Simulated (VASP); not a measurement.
# SnSe (Pnma) in VASP: single point with PBE

Aim: the single point of SnSe with PBE.

All numbers are computed with VASP 6.6.1; they aren't measurements. Logs are shortened: lines on timing, memory, paths and dates and some standing lists are left out, and cuts for length are marked.

## (1) The cell of the first run

The structure is orthorhombic, space group Pnma (No. 62). Conventional cell: a = 11.038 Å, b = 4.067 Å, c = 4.094 Å, α = 90.00°, β = 90.00°, γ = 90.00°. Sn (site symmetry m) has 7 Se at 2.70 to 3.49 Å and 2 Sn at 3.28 Å within 3.6 Å. Se (site symmetry m) has 7 Sn at 2.70 to 3.49 Å and 6 Se at 3.68 to 3.79 Å within 3.8 Å.

## (2) Single point, PBE

File INCAR:

```
PREC = Accurate
ENCUT = 500
EDIFF = 1E-6
ISMEAR = 0
SIGMA = 0.01
LREAL = F
LASPH = T
NELM = 120
ALGO = Normal
ISIF = 2
LWAVE = F
LCHARG = F
GGA = PE
NBANDS = 50
GGA_COMPAT = F
```

File KPOINTS:

```
Automatic mesh
0
Gamma
  2 6 6
```

File POSCAR:

```
SnSe
1.0
   11.0384621201      0.0000000000      0.0000000000
    0.0000000000      4.0666449406      0.0000000000
    0.0000000000      0.0000000000      4.0939180619
Sn Se
4 4
Direct
    0.1166433744      0.2500000000      0.0014253350
    0.3833566256      0.7500000000      0.5014253350
    0.6166433744      0.2500000000      0.4985746650
    0.8833566256      0.7500000000      0.9985746650
    0.3613262037      0.2500000000      0.0004583424
    0.1386737963      0.7500000000      0.5004583424
    0.8613262037      0.2500000000      0.4995416576
    0.6386737963      0.7500000000      0.9995416576
```

Potentials or basis: VASP PAW PBE potentials, release 64 (Sn_d, Se).

Started as:

```sh
$ cat potpaw_PBE.64/Sn_d/POTCAR potpaw_PBE.64/Se/POTCAR > POTCAR
$ mpirun -np 1 vasp_std > vasp.out
```

OUTCAR:

```text
PREC = Accurate
   ENCUT = 500
   EDIFF = 1E-6
   ISMEAR = 0
   LREAL = F
   LASPH = T
   NELM = 120
   ISIF = 2
   GGA = PE

 ion  position               nearest neighbor table
   1  0.117  0.250  0.001-   5 2.70   6 2.89   6 2.89   6 2.90   6 2.90   4 3.28   4 3.28
   2  0.383  0.750  0.501-   6 2.70   5 2.89   5 2.89   5 2.90   5 2.90   3 3.28   3 3.28
   3  0.617  0.250  0.499-   7 2.70   8 2.89   8 2.89   8 2.90   8 2.90   2 3.28   2 3.28
   4  0.883  0.750  0.999-   8 2.70   7 2.89   7 2.89   7 2.90   7 2.90   1 3.28   1 3.28
   5  0.361  0.250  0.000-   1 2.70   2 2.89   2 2.89   2 2.90   2 2.90
   6  0.139  0.750  0.500-   2 2.70   1 2.89   1 2.89   1 2.90   1 2.90
   7  0.861  0.250  0.500-   3 2.70   4 2.89   4 2.89   4 2.90   4 2.90
   8  0.639  0.750  1.000-   4 2.70   3 2.89   3 2.89   3 2.90   3 2.90

  LATTYP: Found a simple orthorhombic cell.
 ALAT       =     4.0666449406
 B/A-ratio  =     1.0067065411
 C/A-ratio  =     2.7143904327

  Lattice vectors:

 A1 = (   0.0000000000,   4.0666449406,   0.0000000000)
 A2 = (   0.0000000000,   0.0000000000,   4.0939180619)
 A3 = (  11.0384621201,   0.0000000000,   0.0000000000)

Analysis of symmetry for initial positions (statically):
=====================================================================
 Subroutine PRICEL returns:
 Original cell was already a primitive cell.

 Routine SETGRP: Setting up the symmetry group for a
 simple orthorhombic supercell.

 Subroutine GETGRP returns: Found  8 space group operations
 (whereof  2 operations were pure point group operations)
 out of a pool of  8 trial point group operations.

The static configuration has the point symmetry S_2 .
 The point group associated with its full space group is D_2h.

Analysis of symmetry for dynamics (positions and initial velocities):
=====================================================================
 Subroutine PRICEL returns:
 Original cell was already a primitive cell.

 Routine SETGRP: Setting up the symmetry group for a
 simple orthorhombic supercell.

 Subroutine GETGRP returns: Found  8 space group operations
 (whereof  2 operations were pure point group operations)
 out of a pool of  8 trial point group operations.

The dynamic configuration has the point symmetry S_2 .
 The point group associated with its full space group is D_2h.

 Subroutine INISYM returns: Found  8 space group operations
 (whereof  2 operations are pure point group operations),
 and found     1 'primitive' translations

[... 108 lines left out ...]
   EDIFFG = 0.1E-04   stopping-criterion for IOM
   NSW    =      0    number of steps for IOM
   IBRION =     -1    ionic relax: 0-MD 1-quasi-New 2-CG
   NFREE  =      0    steps in history (QN), initial steepest desc. (CG)
   ISIF   =      2    stress and relaxation
   ISYM   =      2    0-nonsym 1-usesym 2-fastsym
   POTIM  = 0.5000    time-step for ionic-motion
   TEBEG  =    0.0;   TEEND  =   0.0 temperature during run
   PSTRESS=    0.0 pullay stress
   NELECT =      80.0000    total number of electrons
   NUPDOWN=      -1.0000    fix difference up-down
   EMIN   =  10.00;   EMAX   =-10.00  energy-range for DOS
   EFERMI =   0.00;   METHOD = LEGACY
   ISMEAR =     0;   SIGMA  =   0.01  broadening in eV -4-tet -1-fermi 0-gaus
   EFERMI_NEDOS =   21; number of points for ismear=-14 and -15
   IALGO  =     38    algorithm
   IMIX   =      4    mixing-type and parameters
     AMIX     =   0.40;   BMIX     =  1.00
     AMIX_MAG =   1.60;   BMIX_MAG =  1.00
  volume/ion in A,a.u.               =      22.97       155.02
  Fermi-wavevector in a.u.,A,eV,Ry     =   1.240729  2.344637 20.944914  1.539408
  Thomas-Fermi vector in A             =   2.375157
   LORBIT       =      0    0 simple, 1 ext, 2 COOP (PROOUT), +10 PAW based schemes
   GGA     = PE    functional components
   LHFCALC =     F    Hartree Fock is set to
   AEXX    =    0.0000 exact exchange contribution
   IVDW    =     0    specifies the selected vdW correction
   LEPSILON=     F    determine dielectric tensor
   LRPA    =     F    only Hartree local field effects (RPA)
 non-spin polarized calculation
 Gauss-broadening in eV      SIGMA  =   0.01
  energy-cutoff  :      500.00
  volume of cell :      183.77
 maximum number of plane-waves:      4728
 NGX is ok and might be reduce to    84

 number of electron      80.0000006 magnetization

 Free energy of the ion-electron system (eV)
  ---------------------------------------------------
  ext. energy  EPLUGINS =         0.00000000
  ---------------------------------------------------
  free energy    TOTEN  =       -31.81865170 eV

  energy without entropy =      -31.81865167  energy(sigma->0) =      -31.81865168

 E-fermi :   7.3223     XC(G=0): -10.4540

 val. band max:        7.2918630635   @ k =   0.0000   0.3333   0.0000
 cond. band min:       7.3516840302   @ k =   0.0000   0.0000   0.0000
 fundamental gap:      0.0598209667
 Fermi energy:         7.3223262586

 k-point     1 :       0.0000    0.0000    0.0000
  band No.  band energies     occupation
      1     -14.2769      2.00000
      2     -14.2747      2.00000
      3     -14.2681      2.00000
      4     -14.2612      2.00000
      5     -14.2552      2.00000
      6     -14.2535      2.00000
[... 1261 lines left out ...]
     49      13.5692      0.00000
     50      13.5692      0.00000

 [... further k-points ...]
[... 5 lines left out ...]
  --------------------------------------------------------------------------------------
  -------------------------------------------------------------------------------------
  Total       11.5493384     11.5205084     11.5131583      0.0000000      0.0000000      0.0000000
  in kB      100.6893915    100.4380453    100.3739660      0.0000000      0.0000000      0.0000000
  external PRESSURE =     100.5004676 kB  Pullay stress =       0.0000000 kB

 VOLUME and BASIS-vectors are now :
 -----------------------------------------------------------------------------
  energy-cutoff  :      500.00
  volume of cell :      183.77
      direct lattice vectors                 reciprocal lattice vectors
    11.038462120  0.000000000  0.000000000     0.090592330  0.000000000  0.000000000
     0.000000000  4.066644941  0.000000000     0.000000000  0.245902953  0.000000000
     0.000000000  0.000000000  4.093918062     0.000000000  0.000000000  0.244264781

 POSITION                                       TOTAL-FORCE (eV/Angst)
 -----------------------------------------------------------------------------------
      1.28756      1.01666      0.00584        -0.016219     -0.000000      0.000075
      4.23167      3.04998      2.05279         0.016219      0.000000      0.000075
      6.80679      1.01666      2.04112        -0.016219     -0.000000     -0.000075
      9.75090      3.04998      4.08808         0.016219      0.000000     -0.000075
      3.98849      1.01666      0.00188         0.011733     -0.000000     -0.000190
      1.53075      3.04998      2.04884        -0.011733     -0.000000     -0.000190
      9.50772      1.01666      2.04508         0.011733      0.000000      0.000190
      7.04998      3.04998      4.09204        -0.011733      0.000000      0.000190
 -----------------------------------------------------------------------------------
    total drift:                                0.000000     -0.000000     -0.000000

  FREE ENERGIE OF THE ION-ELECTRON SYSTEM (eV)
  ---------------------------------------------------
  free  energy   TOTEN  =       -31.8186516956 eV

  energy  without entropy=      -31.8186516668  energy(sigma->0) =      -31.81865168
```

Run time: 4.3 min. Hardware: 1 thread of Oxide Virtual Turin-like, shared host; peak memory 0.34 GiB.

What came out:

- Free energy: -31.8187 eV
- Pressure: 10.1 GPa
- Largest force: 0.016 eV/Å
- Band gap on the k mesh: 0.06 eV

Forces on the atoms (eV/Å):
```
Sn  -0.016  0.000  0.000
Sn   0.016  0.000  0.000
Sn  -0.016  0.000  0.000
Sn   0.016  0.000  0.000
Se   0.012  0.000  0.000
Se  -0.012  0.000  0.000
Se   0.012  0.000  0.000
Se  -0.012  0.000  0.000
```

Levels at points of the mesh, in eV from the valence-band top:
| k point | band 37 | band 38 | band 39 | band 40 | band 41 | band 42 | band 43 | band 44 |
| --- | --- | --- | --- | --- | --- | --- | --- | --- |
| (0.00, 0.00, 0.00) | -1.98 | -1.62 | -0.90 | -0.78 | 0.06 | 3.22 | 3.45 | 3.59 |
| (0.50, 0.00, 0.00) | -2.37 | -2.37 | -0.80 | -0.80 | 2.67 | 2.67 | 2.91 | 2.91 |
| (0.00, 0.50, 0.00) | -1.20 | -1.20 | -0.14 | -0.14 | 0.64 | 0.64 | 1.26 | 1.26 |
| (0.50, 0.50, 0.00) | -0.70 | -0.70 | -0.70 | -0.70 | 1.51 | 1.51 | 1.51 | 1.51 |
| (0.00, 0.00, 0.50) | -0.81 | -0.81 | -0.33 | -0.33 | 0.68 | 0.68 | 1.22 | 1.22 |
| (0.50, 0.00, 0.50) | -0.45 | -0.45 | -0.08 | -0.08 | 0.77 | 0.77 | 0.95 | 0.95 |
| (0.00, 0.50, 0.50) | -2.35 | -2.35 | -2.33 | -2.33 | 2.82 | 2.82 | 2.83 | 2.83 |
| (0.50, 0.50, 0.50) | -1.85 | -1.85 | -1.85 | -1.85 | 2.17 | 2.17 | 2.17 | 2.17 |

Caveat: the cell stands under pressure; semilocal functionals underestimate gaps, and a narrow one can read as zero; spin-orbit coupling is left out, which moves the levels of the heavy elements. A k mesh can miss the band edges.
